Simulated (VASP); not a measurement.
# Ge4I (P4/mmm) in VASP: relaxation of cell and atoms with PBE

Aim: the relaxation of cell and atoms of Ge4I with PBE.

Program: VASP 6.6.1. These are calculated values, not measurements. Logs are shortened: lines on timing, memory, paths and dates and some standing lists are left out, and cuts for length are marked.

## Step 1: The cell of the first run

Symmetry: P4/mmm, No. 123, tetragonal system. Conventional cell: a = 4.497 Å, b = 4.497 Å, c = 6.360 Å, α = 90.00°, β = 90.00°, γ = 90.00°. Ge (site symmetry 2mm) has 2 I at 2.75 Å and 6 Ge at 3.18 Å within 3.6 Å. I (site symmetry 4/mmm) has 8 Ge at 2.75 Å within 3.6 Å.

## Step 2: Relaxation of cell and atoms, PBE (atoms taken out)

Input file INCAR:

```
SYSTEM = Ge4I
ALGO = Normal
EDIFF = 1E-6
EDIFFG = -0.04
ENCUT = 600
GGA = PE
IBRION = 2
ISIF = 3
ISMEAR = 0
LASPH = .TRUE.
LCHARG = .FALSE.
LREAL = .FALSE.
LWAVE = .FALSE.
NELM = 60
NSW = 90
PREC = Accurate
SIGMA = 0.1
```

Input file KPOINTS:

```
k-points
0
G
  4 4 4
  0 0 0
```

Input file POSCAR:

```
Ge4I
1.0
    4.4972631700      0.0000000000      0.0000000000
    0.0000000000      4.4972631700      0.0000000000
    0.0000000000      0.0000000000      6.3600905700
Ge I
4 1
Direct
    0.5000000000      0.0000000000      0.2500000000
    0.0000000000      0.5000000000      0.7500000000
    0.5000000000      0.0000000000      0.7500000000
    0.0000000000      0.5000000000      0.2500000000
    0.0000000000      0.0000000000      0.0000000000
```

Potentials or basis: VASP PAW PBE potentials, release 64 (Ge_d, I).

Run with:

```console
> cat potpaw_PBE.64/Ge_d/POTCAR potpaw_PBE.64/I/POTCAR > POTCAR
> mpirun -np 1 vasp_std > vasp.out
```

OUTCAR:

```text
SYSTEM = Ge4I
   EDIFF = 1E-6
   EDIFFG = -0.04
   ENCUT = 600
   GGA = PE
   IBRION = 2
   ISIF = 3
   ISMEAR = 0
   LASPH = .TRUE.
   LREAL = .FALSE.
   NELM = 60
   NSW = 90
   PREC = Accurate

 ion  position               nearest neighbor table
   1  0.500  0.000  0.250-   5 2.75   5 2.75
   2  0.000  0.500  0.750-   5 2.75   5 2.75
   3  0.500  0.000  0.750-   5 2.75   5 2.75
   4  0.000  0.500  0.250-   5 2.75   5 2.75
   5  0.000  0.000  0.000-   1 2.75   2 2.75   3 2.75   4 2.75   2 2.75   4 2.75   1 2.75   3 2.75

  LATTYP: Found a simple tetragonal cell.
 ALAT       =     4.4972631700
 C/A-ratio  =     1.4142135627

  Lattice vectors:

 A1 = (   4.4972631700,   0.0000000000,   0.0000000000)
 A2 = (   0.0000000000,   4.4972631700,   0.0000000000)
 A3 = (   0.0000000000,   0.0000000000,   6.3600905700)

Analysis of symmetry for initial positions (statically):
=====================================================================
 Subroutine PRICEL returns:
 Original cell was already a primitive cell.

 Routine SETGRP: Setting up the symmetry group for a
 simple tetragonal supercell.

 Subroutine GETGRP returns: Found 16 space group operations
 (whereof 16 operations were pure point group operations)
 out of a pool of 16 trial point group operations.

The static configuration has the point symmetry D_4h.

Analysis of symmetry for dynamics (positions and initial velocities):
=====================================================================
 Subroutine PRICEL returns:
 Original cell was already a primitive cell.

 Routine SETGRP: Setting up the symmetry group for a
 simple tetragonal supercell.

 Subroutine GETGRP returns: Found 16 space group operations
 (whereof 16 operations were pure point group operations)
 out of a pool of 16 trial point group operations.

The dynamic configuration has the point symmetry D_4h.

 Subroutine INISYM returns: Found 16 space group operations
 (whereof 16 operations are pure point group operations),
 and found     1 'primitive' translations

----------------------------------------------------------------------------------------

                                     Primitive cell

  volume of cell :     128.6352

  direct lattice vectors                    reciprocal lattice vectors
     4.497263170  0.000000000  0.000000000     0.222357457  0.000000000  0.000000000
     0.000000000  4.497263170  0.000000000     0.000000000  0.222357457  0.000000000
     0.000000000  0.000000000  6.360090570     0.000000000  0.000000000  0.157230465

  length of vectors
     4.497263170  4.497263170  6.360090570     0.222357457  0.222357457  0.157230465

  position of ions in fractional coordinates (direct lattice)
     0.500000000  0.000000000  0.250000000
     0.000000000  0.500000000  0.750000000
     0.500000000  0.000000000  0.750000000
     0.000000000  0.500000000  0.250000000
     0.000000000  0.000000000  0.000000000

  ion indices of the primitive-cell ions
   primitive index   ion index
                 1           1
                 2           2
                 3           3
                 4           4
                 5           5

----------------------------------------------------------------------------------------

 KPOINTS: k-points

Automatic generation of k-mesh.
 Grid dimensions read from file:
 generate k-points for:    4    4    4

 Generating k-lattice:

  Cartesian coordinates                     Fractional coordinates (reciprocal lattice)
     0.055589364  0.000000000  0.000000000     0.250000000  0.000000000  0.000000000
     0.000000000  0.055589364  0.000000000     0.000000000  0.250000000  0.000000000
     0.000000000  0.000000000  0.039307616     0.000000000  0.000000000  0.250000000

  Length of vectors
     0.055589364  0.055589364  0.039307616

  Shift w.r.t. Gamma in fractional coordinates (k-lattice)
     0.000000000  0.000000000  0.000000000

 Subroutine IBZKPT returns following result:
 ===========================================

 Found     18 irreducible k-points:

 Following reciprocal coordinates:
            Coordinates               Weight
  0.000000  0.000000  0.000000      1.000000
  0.250000  0.000000  0.000000      4.000000
  0.500000  0.000000  0.000000      2.000000
  0.250000  0.250000  0.000000      4.000000
  0.500000  0.250000  0.000000      4.000000
  0.500000  0.500000  0.000000      1.000000
[... 10 lines left out ...]
  0.500000  0.250000  0.500000      4.000000
  0.500000  0.500000  0.500000      1.000000
   k-points           NKPTS =     18   k-points in BZ     NKDIM =     18   number of bands    NBANDS=     37
   number of dos      NEDOS =    301   number of ions     NIONS =      5
   total plane-waves  NPLWV =  69984
   dimension x,y,z NGX =    36 NGY =   36 NGZ =   54
   dimension x,y,z NGXF=    72 NGYF=   72 NGZF=  108
   ions per type =               4   1
   NGX,Y,Z   is equivalent  to a cutoff of  13.31, 13.31, 14.12 a.u.
   NGXF,Y,Z  is equivalent  to a cutoff of  26.62, 26.62, 28.23 a.u.
 SYSTEM =  Ge4I
   PREC   = accura    normal or accurate (medium, high low for compatibility)
   ISTART =      0    job   : 0-new  1-cont  2-samecut
   ICHARG =      2    charge: 1-file 2-atom 10-const
   ISPIN  =      1    spin polarized calculation?
   LNONCOLLINEAR =      F non collinear calculations
   LSORBIT =      F    spin-orbit coupling
   LASPH  =      T    aspherical Exc in radial PAW
   ENCUT  =  600.0 eV  44.10 Ry    6.64 a.u.   8.98  8.98 12.70*2*pi/ulx,y,z
   NELM   =     60;   NELMIN=  2; NELMDL= -5     # of ELM steps
   EDIFF  = 0.1E-05   stopping-criterion for ELM
   LREAL  =      F    real-space projection
   EDIFFG = -.4E-01   stopping-criterion for IOM
   NSW    =     90    number of steps for IOM
   IBRION =      2    ionic relax: 0-MD 1-quasi-New 2-CG
   NFREE  =      1    steps in history (QN), initial steepest desc. (CG)
   ISIF   =      3    stress and relaxation
   ISYM   =      2    0-nonsym 1-usesym 2-fastsym
   POTIM  = 0.5000    time-step for ionic-motion
   TEBEG  =    0.0;   TEEND  =   0.0 temperature during run
   PSTRESS=    0.0 pullay stress
   NELECT =      63.0000    total number of electrons
   NUPDOWN=      -1.0000    fix difference up-down
   EMIN   =  10.00;   EMAX   =-10.00  energy-range for DOS
   EFERMI =   0.00;   METHOD = LEGACY
   ISMEAR =     0;   SIGMA  =   0.10  broadening in eV -4-tet -1-fermi 0-gaus
   EFERMI_NEDOS =   21; number of points for ismear=-14 and -15
   IALGO  =     38    algorithm
   IMIX   =      4    mixing-type and parameters
     AMIX     =   0.40;   BMIX     =  1.00
     AMIX_MAG =   1.60;   BMIX_MAG =  1.00
  volume/ion in A,a.u.               =      25.73       173.61
  Fermi-wavevector in a.u.,A,eV,Ry     =   1.290432  2.438562 22.656614  1.665214
  Thomas-Fermi vector in A             =   2.422264
   LORBIT       =      0    0 simple, 1 ext, 2 COOP (PROOUT), +10 PAW based schemes
   GGA     = PE    functional components
   LHFCALC =     F    Hartree Fock is set to
   AEXX    =    0.0000 exact exchange contribution
   IVDW    =     0    specifies the selected vdW correction
   LEPSILON=     F    determine dielectric tensor
   LRPA    =     F    only Hartree local field effects (RPA)
 conjugate gradient relaxation of ions
 non-spin polarized calculation
 Gauss-broadening in eV      SIGMA  =   0.10
  energy-cutoff  :      600.00
  volume of cell :      128.64
 maximum number of plane-waves:      4360
 NGX is ok and might be reduce to    36

--------------------------------------- Ionic step        1  -------------------------------------------

 number of electron      62.9999964 magnetization

 Free energy of the ion-electron system (eV)
  ---------------------------------------------------
  ext. energy  EPLUGINS =         0.00000000
  ---------------------------------------------------
  free energy    TOTEN  =       -14.26674231 eV

  energy without entropy =      -14.24623717  energy(sigma->0) =      -14.25648974

------------------------ aborting loop because EDIFF is reached ----------------------------------------

  FORCE on cell =-STRESS in cart. coord.  units (eV):
  Direction    XX          YY          ZZ          XY          YZ          ZX
  --------------------------------------------------------------------------------------
  -------------------------------------------------------------------------------------
  Total        5.3639965      5.3639965      3.3661700      0.0000000      0.0000000      0.0000000
  in kB       66.8096445     66.8096445     41.9263183      0.0000000      0.0000000      0.0000000
  external PRESSURE =      58.5152024 kB  Pullay stress =       0.0000000 kB
[... 98 lines left out ...]
  FREE ENERGIE OF THE ION-ELECTRON SYSTEM (eV)
  ---------------------------------------------------
  free  energy   TOTEN  =       -14.7930187109 eV

  energy  without entropy=      -14.7692695302  energy(sigma->0) =      -14.78114412

 E-fermi :   4.0961     XC(G=0):  -9.5883

 val. band max:        4.0831346506   @ k =   0.5000   0.0000   0.0000
 cond. band min:       4.0985260576   @ k =   0.2500   0.0000   0.0000
 fundamental gap:      0.0153914070
 Fermi energy:         4.0961297674

 k-point     1 :       0.0000    0.0000    0.0000
  band No.  band energies     occupation
      1     -20.5355      2.00000
      2     -20.5291      2.00000
      3     -20.4841      2.00000
      4     -20.4408      2.00000
      5     -20.4342      2.00000
      6     -20.4106      2.00000
[... 709 lines left out ...]
     36       8.8093      0.00000
     37       8.9295      0.00000

 E-fermi :   5.3650     XC(G=0): -10.1320

 val. band max:        5.3569095434   @ k =   0.2500   0.0000   0.0000
 cond. band min:       5.4612923593   @ k =   0.5000   0.2500   0.0000
 fundamental gap:      0.1043828158
 Fermi energy:         5.3650406248

 k-point     1 :       0.0000    0.0000    0.0000
  band No.  band energies     occupation
      1     -19.4156      2.00000
      2     -19.4105      2.00000
      3     -19.3639      2.00000
      4     -19.3123      2.00000
      5     -19.3072      2.00000
      6     -19.2915      2.00000
[... 709 lines left out ...]
     36       9.6503      0.00000
     37      10.3235      0.00000

[... ionic steps 4 to 31 ...]

--------------------------------------- Ionic step       32  -------------------------------------------

 number of electron      63.0000055 magnetization

------------------------ aborting loop because EDIFF is reached ----------------------------------------

  FORCE on cell =-STRESS in cart. coord.  units (eV):
  Direction    XX          YY          ZZ          XY          YZ          ZX
  --------------------------------------------------------------------------------------
  -------------------------------------------------------------------------------------
  Total        0.6780750      0.6780750      0.0907879      0.0000000     -0.0000000      0.0000000
  in kB        8.8958225      8.8958225      1.1910672      0.0000000     -0.0000000      0.0000000
  external PRESSURE =       6.3275707 kB  Pullay stress =       0.0000000 kB
[... 63 lines left out ...]
  energy  without entropy=      -18.1019560060  energy(sigma->0) =      -18.10879720

--------------------------------------- Ionic step       34  -------------------------------------------

 number of electron      63.0000048 magnetization

 Free energy of the ion-electron system (eV)
  ---------------------------------------------------
  ext. energy  EPLUGINS =         0.00000000
  ---------------------------------------------------
  free energy    TOTEN  =       -18.11863566 eV

  energy without entropy =      -18.10492400  energy(sigma->0) =      -18.11177983

 E-fermi :   4.9577     XC(G=0):  -9.9415

 val. band max:        4.9372464256   @ k =   0.5000   0.0000   0.2500
 cond. band min:       5.0079805485   @ k =   0.2500   0.0000   0.0000
 fundamental gap:      0.0707341229
 Fermi energy:         4.9577197546

 k-point     1 :       0.0000    0.0000    0.0000
  band No.  band energies     occupation
      1     -19.8130      2.00000
      2     -19.8072      2.00000
      3     -19.7768      2.00000
      4     -19.7220      2.00000
      5     -19.7163      2.00000
      6     -19.7035      2.00000
[... 741 lines left out ...]
  FREE ENERGIE OF THE ION-ELECTRON SYSTEM (eV)
  ---------------------------------------------------
  free  energy   TOTEN  =       -18.1186356593 eV

  energy  without entropy=      -18.1049240018  energy(sigma->0) =      -18.11177983

 reached required accuracy - stopping structural energy minimisation
```

Wall time 15 min (1 thread of Intel Xeon 6975P-C (Granite Rapids), shared host); peak memory 0.32 GiB.

What came out:

```yaml
Free_energy: -18.1186 eV
Relaxed_volume: 24.64 Å³/atom
Relaxed_cell: a = 3.818 Å, b = 3.818 Å, c = 8.450 Å, α = 90.00°, β = 90.00°, γ = 90.00°
Space_group_after_relaxing_to_0.1_Å: P4/mmm (No. 123)
Energy_gained_by_relaxing: 770.4 meV/atom
Ionic_steps: 34
Pressure_after_relaxing: 0.2 GPa
Largest_force_after_relaxing: 0.025 eV/Å
Band_gap_on_the_k_mesh: zero (an odd number of electrons rules out a gap without spin polarisation)
```

Forces in eV/Å, atoms in the order of the input:
```
Ge   0.000  0.000  0.025
Ge   0.000  0.000 -0.025
Ge   0.000  0.000 -0.025
Ge   0.000  0.000  0.025
I    0.000  0.000  0.000
```

The path:
| step | energy change (eV) | largest force (eV/Å) | pressure (GPa) | volume (Å³) |
| --- | --- | --- | --- | --- |
| 1 | 0.0000 | 1.3126 | 5.85 | 128.64 |
| 2 | -0.5185 | 0.9340 | -1.19 | 146.92 |
| 3 | -0.5263 | 0.8763 | -1.93 | 149.59 |
| 4 | -0.7855 | 0.9938 | -2.02 | 147.03 |
| 5 | -1.3335 | 0.1907 | 0.06 | 139.44 |
| 6 | -1.6965 | 0.1370 | -0.30 | 137.38 |
| 7 | -2.1841 | 0.6539 | 0.06 | 133.90 |
| 8 | -2.1293 | 3.8786 | 5.41 | 125.10 |
| 9 | -2.3048 | 2.0904 | 2.19 | 129.75 |
| 10 | -2.3411 | 2.1196 | 2.13 | 129.65 |
| 11 | -2.4493 | 2.2179 | 2.12 | 129.29 |
| 12 | -2.6518 | 2.4621 | 2.15 | 128.39 |
| 13 | -2.7332 | 3.1227 | 3.99 | 125.87 |
| 14 | -2.9634 | 2.7421 | 3.20 | 126.52 |
| 15 | -3.4163 | 1.4504 | 1.55 | 128.25 |
| 16 | -3.7112 | 0.0305 | 0.55 | 130.71 |
| 17 | -3.7273 | 0.2008 | 0.64 | 130.36 |
| 18 | -3.7273 | 0.2446 | 0.56 | 130.30 |
| 19 | -3.7297 | 0.2525 | 0.44 | 130.52 |
| 20 | -3.7342 | 0.2769 | 0.06 | 131.18 |
| 21 | -3.7320 | 0.3189 | -0.63 | 132.49 |
| 22 | -3.7349 | 0.2965 | -0.28 | 131.72 |
| 23 | -3.7405 | 0.2499 | -0.43 | 131.76 |
| 24 | -3.7521 | 0.1249 | -0.69 | 131.88 |
| 25 | -3.7565 | 0.0482 | -1.30 | 132.14 |
| 26 | -3.7627 | 0.0455 | -1.18 | 131.50 |
| 27 | -3.7805 | 0.0374 | -0.93 | 129.60 |
| 28 | -3.8098 | 0.0429 | -0.20 | 125.84 |
| 29 | -3.7949 | 0.1526 | 2.08 | 118.45 |
| 30 | -3.8196 | 0.0680 | 0.53 | 123.40 |
| 31 | -3.8410 | 0.0449 | 0.58 | 122.67 |
| 32 | -3.8485 | 0.0293 | 0.63 | 122.12 |
| 33 | -3.8489 | 0.0277 | 0.60 | 121.96 |
| 34 | -3.8519 | 0.0247 | 0.17 | 123.20 |

Final structure:
```
Ge I
1.0
     3.81827    0.00000    0.00000
     0.00000    3.81827    0.00000
     0.00000    0.00000    8.45029
Ge I
4 1
Direct
  0.50000 0.00000 0.33725
  0.00000 0.50000 0.66275
  0.50000 0.00000 0.66275
  0.00000 0.50000 0.33725
  0.00000 0.00000 0.00000
```

Caveat: the cell differs from its parent crystal (atoms taken out); a cell axis changed by over 15 % at a fixed basis, so the end point is rough; spin-orbit coupling is left out, which moves the levels of the heavy elements; an odd number of electrons without spin polarisation forces a metal; a magnetic or distorted state may lie lower.

The gap in the log of VASP goes by the Fermi energy; the results here count the filled bands.